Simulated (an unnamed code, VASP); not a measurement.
**One calculation of Mg8F15, two programs**

```
Mg F
1.0
     0.00000    4.76150    4.76150
     4.76150    0.00000    4.76150
     4.76150    4.76150    0.00000
Mg F
8 15
Direct
  0.00083 0.00083 0.00083
  0.50346 0.50346 0.50346
  0.99540 0.49147 0.01620
  0.50286 0.00201 0.49726
  0.01620 0.99540 0.49147
  0.49726 0.50286 0.00201
  0.49147 0.01620 0.99540
  0.00201 0.49726 0.50286
  0.66800 0.66800 0.66800
  0.67687 0.17631 0.97754
  0.17816 0.66505 0.48217
  0.97754 0.67687 0.17631
  0.48217 0.17816 0.66505
  0.17631 0.97754 0.67687
  0.66505 0.48217 0.17816
  0.32126 0.32126 0.32126
  0.82654 0.82654 0.82654
  0.83778 0.32393 0.50722
  0.32862 0.83175 0.01678
  0.50722 0.83778 0.32393
  0.01678 0.32862 0.83175
  0.32393 0.50722 0.83778
  0.83175 0.01678 0.32862
```

Change from the starting cell: F vacancy, charge +0, ions relaxed.

Alike in both runs: functional PBE; k mesh 4 × 4 × 4; occupations fermi-dirac, width 0.01 eV; collinear spin.

The unnamed code relaxed the structure, and its values are those at the end. VASP's run is a single point on that final structure, the one shown.

```csv
,VASP,unnamed code
version,VASP 6.6.1,unnamed code
potentials or method,"VASP PAW PBE potentials, release 64 (Mg, F)","plane-wave PAW, scalar-relativistic"
plane-wave cutoff (eV),520,420
valence electrons in the cell,121,185
```

VASP gave:

```
gap on the k mesh at the Fermi level (eV)                     : 0.85
pressure (GPa)                                                : 19.4
rms of the force components (eV/Å)                            : 0.010
net moment per atom (μB)                                      : 0.04
size of the moment on the site where the two differ most (μB) : 0.04
```

Which values does the unnamed code return?

gap on the k mesh at the Fermi level (eV): 0.85; pressure (GPa): 20.3; rms of the force components (eV/Å): 0.008; net moment per atom (μB): 0.04; size of the moment on the site where the two differ most (μB): 0.02.

Site moments also hang on the region over which each program counts them. VASP's potentials hold 121 valence electrons a cell and the unnamed code's 185, so a difference there can come from the potentials and not from the codes. The unnamed code's warnings: stress scf threshold loose.

Cost of the runs:

|  | unnamed code | VASP |
| --- | --- | --- |
| wall time | 6.4 min | not given |
| run on | 1 thread | 1 core |
| processor | Arm Neoverse V1 | Intel Xeon 6975P-C (Granite Rapids) |
| launch command | `dft run input.yaml --threads 1 --pin off --max-ram 3072MiB --backend cpu --events-out ev --progress --plain --runs-dir out` | `mpirun -np 1 vasp_std > vasp.out` |

Each time is that of a single run on a host shared with other jobs, which can slow it. The unnamed code's time covers its whole relaxation, of 5 steps. The unnamed code was a development build.
